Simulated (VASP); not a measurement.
Input of a VASP 6.6.1 run:

INCAR

```
PREC = Accurate
ENCUT = 500
EDIFF = 1E-7
ISMEAR = 0
SIGMA = 0.1
LREAL = False
LASPH = True
NELM = 120
ALGO = Normal
ISIF = 3
LWAVE = False
LCHARG = False
GGA = PE
IBRION = 2
NSW = 90
EDIFFG = -0.04
GGA_COMPAT = False
NELMIN = 4
```

File KPOINTS:

```
regular mesh
0
Gamma
  6 6 4
```

The input POSCAR:

```
Si3Te
1.0
    4.4617997829      0.0000000000      0.0000000000
   -2.2308998914      3.8640319586      0.0000000000
    0.0000000000      0.0000000000      4.7089666651
Si Te
3 1
Direct
    0.0000000000      0.0000000000      0.5000000000
    0.3333333333      0.6666666667      0.0000000000
    0.6666666667      0.3333333333      0.0000000000
    0.0000000000      0.0000000000      0.0000000000
```

Potentials or basis: VASP PAW PBE potentials, release 64 (Si, Te).

The run is started by

```sh
$ cat potpaw_PBE.64/Si/POTCAR potpaw_PBE.64/Te/POTCAR > POTCAR
$ mpirun -np 1 vasp_std > vasp.out
```

Problem. Predict the relaxed volume.

Solution. 27.24 Å³/atom.

Problem. What does it give for the band gap on the k mesh?

Solution. Zero (bands 9 and 10 overlap by 1.85 eV).

Problem. Predict the relaxed cell.

Solution. a = 4.943 Å, b = 4.943 Å, c = 5.150 Å, α = 90.00°, β = 90.00°, γ = 120.00°.

Problem. Estimate the space group after relaxing (to 0.1 Å).

Solution. P6/mmm (No. 191).

The path:
```csv
step,energy change (eV),largest force (eV/Å),pressure (GPa),volume (Å³)
1,0.0000,0.0000,27.43,81.19
2,-1.5586,0.0000,-3.50,129.25
3,-1.8339,0.0000,-0.03,109.54
4,-1.8336,0.0000,0.22,108.92
5,-1.8372,0.0000,0.16,108.95
6,-1.8376,0.0000,0.16,108.97
```

Caveat: the volume moved by over 15 % at a fixed basis, so the end points are rough; spin-orbit coupling is left out, which moves the levels of the heavy elements.

Run time: the PBE cell relaxation behind this (4 atoms in its input) took 2.5 min (wall time) on one MPI rank of Intel Xeon 8481C. The host was shared, so the time is rough.
